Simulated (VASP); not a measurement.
# NaF: single point with PBEsol

Crystal: NaF.

```
Na F
1.0
     0.00000    2.31453    2.31453
     2.31453    0.00000    2.31453
     2.31453    2.31453    0.00000
Na F
1 1
Direct
  0.00000 0.00000 0.00000
  0.50000 0.50000 0.50000
```

- Program: VASP 6.6.1
- Task: single point
- Functional: PBEsol
- Potentials or basis: VASP PAW PBE potentials, release 64 (Na_pv, F)
- Cutoff: 600 eV
- k mesh: 12 × 12 × 12
- Occupations: gaussian, width 0.05 eV
- Spin: no spin polarisation
- Dipole correction: no
- Further INCAR settings: ALGO = Normal; EDIFF = 1e-06; NBANDS = 14

| Item | Value |
| --- | --- |
| Pressure | -0.2 GPa |
| Band gap on the k mesh | 6.18 eV |

Levels at points of the mesh, in eV from the valence-band top:
| k point | band 3 | band 4 | band 5 | band 6 | band 7 | band 8 | band 9 | band 10 | band 11 | band 12 |
| --- | --- | --- | --- | --- | --- | --- | --- | --- | --- | --- |
| (0.00, 0.00, 0.00) | -18.76 | -18.76 | 0.00 | 0.00 | 0.00 | 6.18 | 18.87 | 18.87 | 18.87 | 21.56 |
| (0.50, 0.00, 0.00) | -18.77 | -18.01 | -1.63 | -0.26 | -0.26 | 10.63 | 12.36 | 20.02 | 20.02 | 22.84 |
| (0.50, 0.50, 0.00) | -18.81 | -18.80 | -1.30 | -0.41 | -0.41 | 13.00 | 13.11 | 13.56 | 19.68 | 19.68 |

Wall time 44 s on 1 thread of Intel Xeon 8481C, on a shared host, peak memory 0.16 GiB.

Caveat: the PAW data sets were made with another functional, which shifts forces and pressure a little. As with any semilocal functional, this PBEsol gap is likely too small.
